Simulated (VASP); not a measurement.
Input of a VASP 6.6.1 run:

INCAR

```
SYSTEM = MgBrF
PREC     = Accurate       ! precision mode
ENCUT    = 520            ! plane-wave cutoff, eV
EDIFF    = 1E-6           ! SCF threshold, eV
ISMEAR   = -1             ! smearing method
SIGMA    = 0.02           ! smearing width, eV
LREAL    = .FALSE.        ! projectors in reciprocal space
LASPH    = .TRUE.         ! aspherical terms in the spheres
NELM     = 100            ! most SCF steps
ALGO     = Normal         ! electronic algorithm
ISIF     = 2              ! what is computed and relaxed
LWAVE    = .FALSE.        ! write WAVECAR
LCHARG   = .FALSE.        ! write CHGCAR
LDIPOL   = .TRUE.       
IDIPOL   = 3            
DIPOL    = 0.5 0.5 0.310
GGA      = PS             ! functional
NBANDS   = 15             ! bands
```

File KPOINTS:

```
regular mesh
0
G
  12 12 1
  0 0 0
```

The input POSCAR:

```
MgBrF
1.0
    3.4670319440      0.0000000000      0.0000000000
   -1.7335159720      3.0025377393      0.0000000000
    0.0000000000      0.0000000000     28.9875577360
Mg F Br
1 1 1
Direct
    0.0000000000      0.0000000000      0.3197989273
    0.3333333333      0.6666666667      0.3481608055
    0.6666666667      0.3333333333      0.2634743758
```

Potentials or basis: VASP PAW PBE potentials, release 64 (Mg, F, Br).

The run is started by

```console
$ cat potpaw_PBE.64/Mg/POTCAR potpaw_PBE.64/F/POTCAR potpaw_PBE.64/Br/POTCAR > POTCAR
$ mpirun -np 1 vasp_std > vasp.out
```

Task: Estimate the band gap on the k mesh.

Result: 2.81 eV.

Task: Predict the largest force.

Result: 0.017 eV/Å.

Forces in eV/Å, atoms in the order of the input:
```
Mg   0.000  0.000 -0.005
F    0.000  0.000 -0.012
Br   0.000  0.000  0.017
```

Caveat: the PAW data sets were made with another functional, which shifts forces and pressure a little.

Timing: the PBEsol single point behind this (3 atoms in its input) needed 2.6 min on one MPI rank of Intel Xeon Platinum 8259CL (Skylake/Cascade Lake). The host was shared with other jobs.
